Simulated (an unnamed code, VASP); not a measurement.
**Two plane-wave programs on Si3B4**

```xyz
7
Lattice="5.2877 0.0000 0.0000 -2.6439 4.5793 0.0000 0.0000 0.0000 3.0881" Properties=species:S:1:pos:R:3 pbc="T T T"
Si    2.6439    0.0000    0.0000
Si   -1.3219    2.2897    0.0000
Si    1.3219    2.2897    0.0000
B     0.0000    0.0000    0.7614
B     0.0000    0.0000    2.3267
B     0.0000    3.0529    1.5440
B     2.6439    1.5264    1.5440
```

Change from the starting cell: species swapped into the Hf4Al3 type (P6/mmm, No. 191).

Alike in both runs: functional PBE; k mesh 4 × 4 × 4; occupations gaussian, width 0.2 eV; no spin polarisation.

The unnamed code relaxed the structure, and its values are those at the end. VASP's run is a single point on that final structure, the one shown.

```csv
,VASP,unnamed code
version,VASP 6.6.1,unnamed code
potentials or method,"VASP PAW PBE potentials, release 64 (Si, B), cutoff 500 eV","scalar-relativistic, plane waves, PAW"
valence electrons in the cell,24,24
```

The unnamed code gave:

* gap on the k mesh at the Fermi level (eV): none
* pressure (GPa): 0.0
* rms of the force components (eV/Å): 0.005

Task: Which values does VASP return?

Result: gap on the k mesh at the Fermi level (eV): none; pressure (GPa): 0.0; rms of the force components (eV/Å): 0.002.

A gap of «none» marks a metal or a gap that the smearing closes.

The k mesh is coarse, so the values compare programs but aren't converged.

Cost of the runs:

|  | unnamed code | VASP |
| --- | --- | --- |
| wall time | 24 s | not given |
| run on | 1 thread | 1 core |
| processor | Arm Neoverse V1 | Intel Xeon 6975P-C (Granite Rapids) |
| launch command | `dft run input.yaml --threads 1 --pin off --max-ram 2560MiB --backend cpu --events-out ev --progress --plain --runs-dir out` | `mpirun -np 1 vasp_std > vasp.out` |

Each run was timed once on a host shared with other jobs, which can slow it. The unnamed code's time covers its whole relaxation, of 15 steps. The unnamed code was a development build. These times show the scale of the cost.
